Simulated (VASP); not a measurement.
# K8MgNb6O24 (a cell with a defect) in VASP: single point with PBEsol

Aim: the single point of K8MgNb6O24 (a cell with a defect) with PBEsol.

Program: VASP 6.6.1. These are calculated values, not measurements. Logs are shortened: lines on timing, memory, paths and dates and some standing lists are left out, and cuts for length are marked.

## Step 1: The cell of the first run

The cell holds a defect, 39 atoms: a = 7.973 Å, b = 7.973 Å, c = 7.973 Å, α = 90.00°, β = 90.00°, γ = 90.00°.

## Step 2: Single point, PBEsol

INCAR reads:

```
ALGO = Normal ; EDIFF = 1E-6
ENCUT = 520 ; GGA = PS
GGA_COMPAT = False ; ISIF = 2
ISMEAR = -1 ; ISYM = 0
LASPH = True ; LCHARG = True
LELF = True ; LREAL = Auto
LVHAR = True ; LWAVE = False
NBANDS = 173 ; NELM = 120
PREC = Accurate ; SIGMA = 0.05
```

KPOINTS reads:

```
Automatic mesh
0
Gamma
  1 1 1
  0.25 0.25 0.25
```

POSCAR reads:

```
K8MgNb6O24
1.0
    7.9729600000      0.0000000000      0.0000000000
    0.0000000000      7.9729600000      0.0000000000
    0.0000000000      0.0000000000      7.9729600000
K Mg Nb O
8 1 6 24
Direct
    0.9887780000      0.9914100000      0.0005130000
    0.9854090000      0.9919760000      0.4723870000
    0.9902560000      0.5155410000      0.0026130000
    0.9985890000      0.5013260000      0.4839290000
    0.5037190000      0.9991830000      0.9994600000
    0.4975000000      0.0040670000      0.4838870000
    0.4902740000      0.4960300000      0.9929780000
    0.4925380000      0.4979190000      0.4857570000
    0.2508640000      0.2545070000      0.2362660000
    0.2424470000      0.7552790000      0.2364340000
    0.2424990000      0.7285790000      0.7354740000
    0.7554200000      0.2485880000      0.2374450000
    0.7204120000      0.2511070000      0.7381790000
    0.7395790000      0.7463530000      0.2353200000
    0.7445590000      0.7506170000      0.7347090000
    0.2473030000      0.2077960000      0.9670440000
    0.1641850000      0.1273110000      0.6983600000
    0.2523150000      0.7582030000      0.9911060000
    0.2517380000      0.7682620000      0.4984930000
    0.7612110000      0.2576050000      0.9887750000
    0.7664510000      0.2564150000      0.5006530000
    0.7488550000      0.7542520000      0.9957000000
    0.7496550000      0.7550240000      0.4958580000
    0.9966260000      0.2558480000      0.2470670000
    0.1424670000      0.2668420000      0.8682810000
    0.9974070000      0.7532520000      0.2446680000
    0.0024220000      0.7667570000      0.7461200000
    0.5090930000      0.2542510000      0.2468800000
    0.5014060000      0.2593550000      0.7335470000
    0.5008060000      0.7531290000      0.2461500000
    0.5025810000      0.7581200000      0.7460820000
    0.2510170000      0.0000440000      0.2478070000
    0.2700300000      0.0277040000      0.7573150000
    0.2497100000      0.5112940000      0.2479190000
    0.2427260000      0.5076550000      0.7324260000
    0.7493730000      0.0027480000      0.2437310000
    0.7567580000      0.0080330000      0.7463090000
    0.7482470000      0.5061030000      0.2457730000
    0.7648060000      0.5061340000      0.7457500000
```

Potentials or basis: VASP PAW PBE potentials, release 64 (K_sv, Mg, Nb_sv, O).

Command:

```console
> cat potpaw_PBE.64/K_sv/POTCAR potpaw_PBE.64/Mg/POTCAR potpaw_PBE.64/Nb_sv/POTCAR potpaw_PBE.64/O/POTCAR > POTCAR
> mpirun -np 1 vasp_std > vasp.out
```

OUTCAR:

```text
EDIFF = 1E-6
   ENCUT = 520
   GGA = PS
   ISIF = 2
   ISMEAR = -1
   ISYM = 0
   LASPH = True
   LREAL = Auto
   NELM = 120
   PREC = Accurate

 ion  position               nearest neighbor table
   1  0.989  0.991  0.001-  22 2.69  16 2.70  27 2.71  26 2.72  36 2.72  25 2.73  37 2.75  20 2.79
                            18 2.81  32 2.87  24 2.88  10 3.34  12 3.35  14 3.36   9 3.51   2 3.76
   2  0.985  0.992  0.472-  17 2.54  36 2.62  26 2.63  23 2.67  21 2.75  24 2.77  32 2.77  19 2.78
                            27 2.83  37 2.85  12 3.33  14 3.35  10 3.36   9 3.52   1 3.76
   3  0.990  0.516  0.003-  25 2.56  26 2.71  22 2.71  39 2.73  38 2.74  20 2.75  24 2.84  34 2.85
                            18 2.85  27 2.86  14 3.29  10 3.34  11 3.39  12 3.40   9 3.48   1 3.79
   4  0.999  0.501  0.484-  21 2.69  24 2.72  34 2.75  38 2.76  26 2.77  35 2.78  39 2.80  23 2.84
                            11 3.33  12 3.42   9 3.44
   5  0.504  0.999  0.999-  16 2.65  33 2.69  36 2.76  22 2.76  18 2.78  30 2.78  31 2.79  32 2.82
                            28 2.83  37 2.85  14 3.34  13 3.37  12 3.40  10 3.42   9 3.43
   6  0.498  0.004  0.484-  19 2.72  32 2.72  28 2.75  30 2.76  36 2.77  23 2.83  33 2.84  29 2.85
                            31 2.87  13 3.34   9 3.43
   7  0.490  0.496  0.993-  34 2.80  28 2.80  29 2.80  18 2.82  35 2.87  31 2.87  20 2.88  30 2.88
                            38 2.88   9 3.33  13 3.36  11 3.40  14 3.42
   8  0.493  0.498  0.486-  34 2.71  28 2.72  29 2.74  30 2.79  38 2.80  35 2.80  19 2.89  13 3.35
                            11 3.36   9 3.38
   9  0.251  0.255  0.236-  24 2.03  32 2.03  34 2.05  28 2.06  16 2.18   7 3.33   8 3.38   6 3.43
                             5 3.43   4 3.44   3 3.48   1 3.51   2 3.52
  10  0.242  0.755  0.236-  34 1.95  32 1.95  26 1.95  18 1.96  30 2.06  19 2.09   3 3.34   1 3.34
                             2 3.36   5 3.42
  11  0.242  0.729  0.735-  35 1.76  19 1.92  27 1.94  18 2.05  31 2.09  33 2.40   4 3.33   8 3.36
                             3 3.39   7 3.40
  12  0.755  0.249  0.237-  24 1.93  36 1.96  28 1.97  20 1.98  38 2.06  21 2.10   2 3.33   1 3.35
                             3 3.40   5 3.40   4 3.42
  13  0.720  0.251  0.738-  29 1.75  21 1.93  37 1.96  20 2.02  39 2.06   6 3.34   8 3.35   7 3.36
                             5 3.37
  14  0.740  0.746  0.235-  30 1.91  22 1.91  38 1.92  36 2.05  26 2.06  23 2.08   3 3.29   5 3.34
                             2 3.35   1 3.36   7 3.42
  15  0.745  0.751  0.735-  23 1.91  31 1.93  39 1.96  37 2.06  27 2.06  22 2.08
  16  0.247  0.208  0.967-  25 1.24   9 2.18   5 2.65   1 2.70
  17  0.164  0.127  0.698-  33 1.25  25 1.76   2 2.54
  18  0.252  0.758  0.991-  10 1.96  11 2.05   5 2.78   1 2.81   7 2.82   3 2.85
  19  0.252  0.768  0.498-  11 1.92  10 2.09   6 2.72   2 2.78   8 2.89
  20  0.761  0.258  0.989-  12 1.98  13 2.02   3 2.75   1 2.79   7 2.88
  21  0.766  0.256  0.501-  13 1.93  12 2.10   4 2.69   2 2.75
  22  0.749  0.754  0.996-  14 1.91  15 2.08   1 2.69   3 2.71   5 2.76
  23  0.750  0.755  0.496-  15 1.91  14 2.08   2 2.67   6 2.83   4 2.84
  24  0.997  0.256  0.247-  12 1.93   9 2.03   4 2.72   2 2.77   3 2.84   1 2.88
  25  0.142  0.267  0.868-  16 1.24  17 1.76   3 2.56   1 2.73
  26  0.997  0.753  0.245-  10 1.95  14 2.06   2 2.63   3 2.71   1 2.72   4 2.77
  27  0.002  0.767  0.746-  11 1.94  15 2.06   1 2.71   2 2.83   3 2.86
  28  0.509  0.254  0.247-  12 1.97   9 2.06   8 2.72   6 2.75   7 2.80   5 2.83
  29  0.501  0.259  0.734-  13 1.75   8 2.74   7 2.80   6 2.85
  30  0.501  0.753  0.246-  14 1.91  10 2.06   6 2.76   5 2.78   8 2.79   7 2.88
  31  0.503  0.758  0.746-  15 1.93  11 2.09   5 2.79   6 2.87   7 2.87
  32  0.251  0.000  0.248-  10 1.95   9 2.03   6 2.72   2 2.77   5 2.82   1 2.87
  33  0.270  0.028  0.757-  17 1.25  11 2.40   5 2.69   6 2.84
  34  0.250  0.511  0.248-  10 1.95   9 2.05   8 2.71   4 2.75   7 2.80   3 2.85
  35  0.243  0.508  0.732-  11 1.76   4 2.78   8 2.80   7 2.87
  36  0.749  0.003  0.244-  12 1.96  14 2.05   2 2.62   1 2.72   5 2.76   6 2.77
  37  0.757  0.008  0.746-  13 1.96  15 2.06   1 2.75   2 2.85   5 2.85
  38  0.748  0.506  0.246-  14 1.92  12 2.06   3 2.74   4 2.76   8 2.80   7 2.88
  39  0.765  0.506  0.746-  15 1.96  13 2.06   3 2.73   4 2.80

IMPORTANT INFORMATION: All symmetrisations will be switched off!
NOSYMM: (Re-)initialisation of all symmetry stuff for point group C_1.

----------------------------------------------------------------------------------------

                                     Primitive cell

  volume of cell :     506.8258

  direct lattice vectors                    reciprocal lattice vectors
     7.972960000  0.000000000  0.000000000     0.125423933  0.000000000  0.000000000
     0.000000000  7.972960000  0.000000000     0.000000000  0.125423933  0.000000000
     0.000000000  0.000000000  7.972960000     0.000000000  0.000000000  0.125423933

  length of vectors
     7.972960000  7.972960000  7.972960000     0.125423933  0.125423933  0.125423933

  position of ions in fractional coordinates (direct lattice)
     0.988778000  0.991410000  0.000513000
     0.985409000  0.991976000  0.472387000
     0.990256000  0.515541000  0.002613000
     0.998589000  0.501326000  0.483929000
     0.503719000  0.999183000  0.999460000
     0.497500000  0.004067000  0.483887000
[... 31 lines left out ...]
     0.748247000  0.506103000  0.245773000
     0.764806000  0.506134000  0.745750000

  ion indices of the primitive-cell ions
[... 60 lines left out ...]
     0.250000000  0.250000000  0.250000000

 Subroutine IBZKPT returns following result:
 ===========================================

 Found      4 irreducible k-points:

 Following reciprocal coordinates:
            Coordinates               Weight
  0.250000  0.250000  0.250000      2.000000
 -0.250000  0.250000  0.250000      2.000000
 -0.250000 -0.250000  0.250000      2.000000
  0.250000 -0.250000  0.250000      2.000000
   k-points           NKPTS =      4   k-points in BZ     NKDIM =      4   number of bands    NBANDS=    173
   number of dos      NEDOS =    301   number of ions     NIONS =     39
   total plane-waves  NPLWV = 216000
   dimension x,y,z NGX =    60 NGY =   60 NGZ =   60
   dimension x,y,z NGXF=   120 NGYF=  120 NGZF=  120
   ions per type =               8   1   6  24
   NGX,Y,Z   is equivalent  to a cutoff of  12.51, 12.51, 12.51 a.u.
   NGXF,Y,Z  is equivalent  to a cutoff of  25.02, 25.02, 25.02 a.u.
 SYSTEM =  unknown system
   PREC   = accura    normal or accurate (medium, high low for compatibility)
   ISTART =      0    job   : 0-new  1-cont  2-samecut
   ICHARG =      2    charge: 1-file 2-atom 10-const
   ISPIN  =      1    spin polarized calculation?
   LNONCOLLINEAR =      F non collinear calculations
   LSORBIT =      F    spin-orbit coupling
   LASPH  =      T    aspherical Exc in radial PAW
   ENCUT  =  520.0 eV  38.22 Ry    6.18 a.u.  14.82 14.82 14.82*2*pi/ulx,y,z
   NELM   =    120;   NELMIN=  2; NELMDL= -5     # of ELM steps
   EDIFF  = 0.1E-05   stopping-criterion for ELM
   LREAL  =      T    real-space projection
   EDIFFG = 0.1E-04   stopping-criterion for IOM
   NSW    =      0    number of steps for IOM
   IBRION =     -1    ionic relax: 0-MD 1-quasi-New 2-CG
   NFREE  =      0    steps in history (QN), initial steepest desc. (CG)
   ISIF   =      2    stress and relaxation
   ISYM   =      0    0-nonsym 1-usesym 2-fastsym
   POTIM  = 0.5000    time-step for ionic-motion
   TEBEG  =    0.0;   TEEND  =   0.0 temperature during run
   PSTRESS=    0.0 pullay stress
   NELECT =     296.0000    total number of electrons
   NUPDOWN=      -1.0000    fix difference up-down
   EMIN   =  10.00;   EMAX   =-10.00  energy-range for DOS
   EFERMI =   0.00;   METHOD = LEGACY
   ISMEAR =    -1;   SIGMA  =   0.05  broadening in eV -4-tet -1-fermi 0-gaus
   EFERMI_NEDOS =   21; number of points for ismear=-14 and -15
   IALGO  =     38    algorithm
   IMIX   =      4    mixing-type and parameters
     AMIX     =   0.40;   BMIX     =  1.00
     AMIX_MAG =   1.60;   BMIX_MAG =  1.00
  volume/ion in A,a.u.               =      13.00        87.70
  Fermi-wavevector in a.u.,A,eV,Ry     =   1.368419  2.585937 25.477876  1.872571
  Thomas-Fermi vector in A             =   2.494385
   LORBIT       =      0    0 simple, 1 ext, 2 COOP (PROOUT), +10 PAW based schemes
   GGA     = PS    functional components
   LHFCALC =     F    Hartree Fock is set to
   AEXX    =    0.0000 exact exchange contribution
   IVDW    =     0    specifies the selected vdW correction
   LEPSILON=     F    determine dielectric tensor
   LRPA    =     F    only Hartree local field effects (RPA)
 non-spin polarized calculation
  energy-cutoff  :      520.00
  volume of cell :      506.83
 maximum number of plane-waves:     13661
   NGX = 29   NGY = 29   NGZ = 29

 number of electron     295.9999983 magnetization

 Free energy of the ion-electron system (eV)
  ---------------------------------------------------
  ext. energy  EPLUGINS =         0.00000000
  ---------------------------------------------------
  free energy    TOTEN  =      -286.98035954 eV

  energy without entropy =     -286.87191845  energy(sigma->0) =     -286.92613899

 E-fermi :   2.6828     XC(G=0): -10.6939

 val. band max:        2.6271386786   @ k =   0.2500   0.2500   0.2500
 cond. band min:       2.7322100747   @ k =  -0.2500   0.2500   0.2500
 fundamental gap:      0.1050713961
 Fermi energy:         2.6828452648

 k-point     1 :       0.2500    0.2500    0.2500
  band No.  band energies     occupation
      1     -52.1483      2.00000
      2     -51.9999      2.00000
      3     -51.7885      2.00000
      4     -51.7828      2.00000
      5     -51.7732      2.00000
      6     -51.7471      2.00000
[... 641 lines left out ...]
    159       6.7196      0.00000
    160       6.7408      0.00000
 [bands above 160 left out]

------------------------ aborting loop because EDIFF is reached ----------------------------------------

  FORCE on cell =-STRESS in cart. coord.  units (eV):
  Direction    XX          YY          ZZ          XY          YZ          ZX
  --------------------------------------------------------------------------------------
  -------------------------------------------------------------------------------------
  Total        9.7371952     10.4197335      7.1444192     -0.8050416     -0.8942833      0.4235946
  in kB       30.7812110     32.9388504     22.5849304     -2.5448967     -2.8270075      1.3390668
  external PRESSURE =      28.7683306 kB  Pullay stress =       0.0000000 kB

 VOLUME and BASIS-vectors are now :
 -----------------------------------------------------------------------------
  energy-cutoff  :      520.00
  volume of cell :      506.83
      direct lattice vectors                 reciprocal lattice vectors
     7.972960000  0.000000000  0.000000000     0.125423933  0.000000000  0.000000000
     0.000000000  7.972960000  0.000000000     0.000000000  0.125423933  0.000000000
     0.000000000  0.000000000  7.972960000     0.000000000  0.000000000  0.125423933

 POSITION                                       TOTAL-FORCE (eV/Angst)
 -----------------------------------------------------------------------------------
      7.88349      7.90447      0.00409         0.015954      0.022717     -0.005798
      7.85663      7.90898      3.76632         0.027175      0.036925      0.037370
      7.89527      4.11039      0.02083         0.019099     -0.016611     -0.001804
      7.96171      3.99705      3.85835         0.018818     -0.014650      0.025979
      4.01613      7.96645      7.96865        -0.013550      0.027189     -0.011632
      3.96655      0.03243      3.85801        -0.004858      0.019210      0.027068
[... 31 lines left out ...]
      5.96574      4.03514      1.95954         0.008059     -0.045739     -0.035737
      6.09777      4.03539      5.94583        -0.007358     -0.016307     -0.038404
 -----------------------------------------------------------------------------------
    total drift:                               -0.013306      0.001792      0.007481

  FREE ENERGIE OF THE ION-ELECTRON SYSTEM (eV)
  ---------------------------------------------------
  free  energy   TOTEN  =      -286.9803595395 eV

  energy  without entropy=     -286.8719184466  energy(sigma->0) =     -286.92613899
```

Run time: 19 min. Hardware: 1 thread of AMD EPYC 7R13, shared host; peak memory 0.63 GiB.

What came out:

```yaml
Free_energy: -286.9804 eV
Pressure: 2.9 GPa
Largest_force: 1.162 eV/Å
Band_gap_on_the_k_mesh: 0.11 eV
```

Forces on the atoms (eV/Å):
```
K    0.016  0.023 -0.006
K    0.027  0.037  0.037
K    0.019 -0.017 -0.002
K    0.019 -0.015  0.026
K   -0.014  0.027 -0.012
K   -0.005  0.019  0.027
K   -0.005 -0.015 -0.014
K   -0.001 -0.012  0.028
Mg   0.016 -0.019 -0.053
Nb   0.069  0.055  0.019
Nb   0.071  0.203  0.241
Nb  -0.002  0.050  0.028
Nb   0.136  0.063  0.065
Nb   0.095  0.097  0.099
Nb   0.042  0.093  0.099
O    0.755 -0.380  0.797
O   -0.670  0.674 -0.403
O   -0.041 -0.022  0.016
O   -0.038 -0.094 -0.104
O   -0.025 -0.034  0.013
O   -0.009 -0.037 -0.035
O   -0.056 -0.050 -0.015
O   -0.047 -0.049 -0.061
O    0.022 -0.019 -0.012
O   -0.770  0.411 -0.671
O   -0.022 -0.031 -0.035
O   -0.018 -0.019 -0.044
O   -0.022  0.031  0.013
O   -0.095 -0.023 -0.012
O   -0.049  0.006 -0.040
O   -0.015 -0.007 -0.041
O   -0.031 -0.010  0.000
O    0.677 -0.672  0.336
O    0.032 -0.013  0.009
O    0.000 -0.117 -0.156
O   -0.044 -0.028 -0.035
O   -0.017 -0.044 -0.029
O    0.008 -0.046 -0.036
O   -0.007 -0.016 -0.038
```

Caveat: the standard files for N, O and F lose accuracy on very short bonds; the PAW data sets were made with another functional, which shifts forces and pressure a little.
